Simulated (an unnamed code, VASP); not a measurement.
Mn in VASP and in the unnamed code

INCAR

```
ALGO     = Normal         # electronic algorithm
EDIFF    = 1E-6           # SCF threshold, eV
ENCUT    = 520            # plane-wave cutoff, eV
GGA      = PS             # functional
ISIF     = 2              # what is computed and relaxed
ISMEAR   = -1             # smearing method
LASPH    = True           # aspherical terms in the spheres
LCHARG   = False          # write CHGCAR
LMAXMIX  = 4              # l up to which the mixer works
LNONCOLLINEAR= True           # non-collinear magnetism
LORBIT   = 11             # projections on sites
LREAL    = False          # projectors in reciprocal space
LWAVE    = False          # write WAVECAR
MAGMOM   = 0.92 -0.926 0.254 0.179 0.491 1.353 # initial moments
NBANDS   = 38             # bands
NELM     = 150            # most SCF steps
PREC     = Accurate       # precision mode
SIGMA    = 0.05           # smearing width, eV
```

The input KPOINTS:

```
k-points
0
Gamma
  9 9 5
```

POSCAR

```
Mn
1.0
    2.4836457705      0.0000000000      0.0000000000
   -1.2418228853      2.1509003313      0.0000000000
    0.0000000000      0.0000000000      4.0261950000
Mn
2
Direct
    0.3333333333      0.6666666667      0.2500000000
    0.6666666667      0.3333333333      0.7500000000
```

The input input.yaml:

```yaml
crystal:
  lattice:
    - [2.4836457705, 0.0, 0.0]
    - [-1.2418228853, 2.1509003313, 0.0]
    - [0.0, 0.0, 4.026195]
  atoms:
    - { symbol: Mn, position: [0.3333333333, 0.6666666667, 0.25], spin: 1.33, spin_axis: [0.92, -0.926, 0.254] }
    - { symbol: Mn, position: [0.6666666667, 0.3333333333, 0.75], spin: 1.45, spin_axis: [0.179, 0.491, 1.353] }
hamiltonian:
  xc: pbesol
  pseudopotentials: { kind: paw }
magnetization:
  noncollinear: true
  spin_orbit: false
kpoints:
  mp_grid: { grid: [9, 9, 5] }
scf:
  occupations: { method: fermi_dirac, width: 0.05 }
output:
  forces: true
  stress: true
  eigenvalues: true
  write_density: true
  write_potential: true
  elf: true
  volumetric_format: npy
```

Alike in both runs: task single point; functional PBEsol; k mesh 9 × 9 × 5; occupations fermi-dirac, width 0.05 eV; non-collinear spin.

|  | VASP | unnamed code |
| --- | --- | --- |
| version | VASP 6.6.1 | unnamed code |
| potentials or method | VASP PAW PBE potentials, release 64 (Mn_pv) | unnamed-code PAW |
| plane-wave cutoff (eV) | 520 | 420 |
| valence electrons in the cell | 26 | 30 |

The unnamed code gave:

```
gap on the k mesh at the Fermi level (eV)                     : none
pressure (GPa)                                                : -11.5
traceless stress, the component that is largest in VASP (GPa) : -1.27
net moment per atom (μB)                                      : 0.00
size of the moment on the site where the two differ most (μB) : 0.00
```

Estimate VASP's values.

gap on the k mesh at the Fermi level (eV): none; pressure (GPa): -11.5; traceless stress, the component that is largest in VASP (GPa): -1.27; net moment per atom (μB): 0.00; size of the moment on the site where the two differ most (μB): 0.07.

VASP's potentials were made for PBE, not for PBEsol. Site moments also hang on the region over which each program counts them. A gap of «none» marks a metal or a gap that the smearing closes. The functional is the same, so the differences come from potentials, cutoffs and numerics. VASP's potentials hold 26 valence electrons a cell and the unnamed code's 30, so a difference there can come from the potentials and not from the codes.

Run times:

|  | VASP | unnamed code |
| --- | --- | --- |
| wall time | not given | 19 s |
| run on | 1 core | 2 threads |
| processor | AMD EPYC 9R45 (Zen 5) | Intel Xeon Platinum 8375C (Ice Lake) |
| launch command | `mpirun -np 1 vasp_ncl > vasp.out` | `dft run input.yaml --threads 2 --pin off --max-ram 5632MiB --backend cpu --events-out ev --progress --plain --runs-dir out` |

Each time is that of a single run on a shared host, so it is rough. A run may also have computed things that aren't shown. The unnamed code was a development build. These times show the scale of the cost.
